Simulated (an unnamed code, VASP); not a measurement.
# Ca: VASP beside the unnamed code

```
Ca
1.0
     1.88497   -3.36459    0.00000
     1.88497    3.36459    0.00000
     0.00000    0.00000    6.38895
Ca
2
Direct
  0.82675 0.17325 0.25000
  0.17325 0.82675 0.75000
```

Alike in both runs: task single point; functional PBE; k mesh 12 × 12 × 8; occupations gaussian, width 0.1 eV; no spin polarisation.

|  | VASP | unnamed code |
| --- | --- | --- |
| version | VASP 6.6.1 | unnamed code |
| potentials or method | VASP PAW PBE potentials, release 64 (Ca_sv) | scalar-relativistic, plane waves, PAW |
| plane-wave cutoff (eV) | 520 | 420 |
| valence electrons in the cell | 20 | 20 |

|  | VASP | unnamed code | unnamed code less VASP |
| --- | --- | --- | --- |
| gap on the k mesh at the Fermi level (eV) | none | none | - |
| pressure (GPa) | 0.9 | 0.8 | -0.01 |
| traceless stress, the component that is largest in VASP (GPa) | 0.74 | 0.74 | -0.001 |
| rms of the force components (eV/Å) | 0.034 | 0.033 | -0.0002 |

Atom by atom the forces differ by 0.000 eV/Å (rms over components). A gap of «none» marks a metal or a gap that the smearing closes.
